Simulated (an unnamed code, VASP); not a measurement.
## BP: VASP beside the unnamed code

```
B P
1.0
     3.17883    0.00000    0.00000
    -1.58941    2.75294    0.00000
     0.00000    0.00000   23.80000
B P
1 1
Direct
  0.33333 0.66667 0.29412
  0.66667 0.33333 0.29412
```

Alike in both runs: functional LDA; k mesh 12 × 12 × 1; occupations gaussian, width 0.03 eV; no spin polarisation.

The unnamed code relaxed the structure, and its values are those at the end. VASP's run is a single point on that final structure, the one shown.

|  | VASP | unnamed code |
| --- | --- | --- |
| version | VASP 6.6.1 | unnamed code |
| potentials or method | VASP PAW LDA potentials, release 64 (B, P) | scalar-relativistic, plane waves, PAW |
| plane-wave cutoff (eV) | 420 | 420 |
| valence electrons in the cell | 8 | 8 |

The unnamed code gave:

| Item | Value |
| --- | --- |
| gap on the k mesh at the Fermi level (eV) | 0.80 |
| least direct gap on the mesh (eV) | 0.80 |

Problem. Which values does VASP return?

Solution. gap on the k mesh at the Fermi level (eV): 0.82; least direct gap on the mesh (eV): 0.82.

The unnamed code warns that its potentials were made for another functional, while VASP's fit it. LDA's correlation is that of Perdew and Zunger in VASP and of Perdew and Wang (1992) in the unnamed code. The unnamed code's warnings: slab cell height set, structure snapped to symmetry.

Time and hardware:

- unnamed code: 7.1 s of wall time on 2 threads of an AMD EPYC 7R13 (Zen 3), started by `dft run input.yaml --threads 2 --pin off --max-ram 32768MiB --backend cpu --events-out ev --progress --plain --runs-dir out`.

Each run was timed once on a host shared with other jobs, which can slow it. The unnamed code's time covers its whole relaxation, of 4 steps. The unnamed code was a development build.
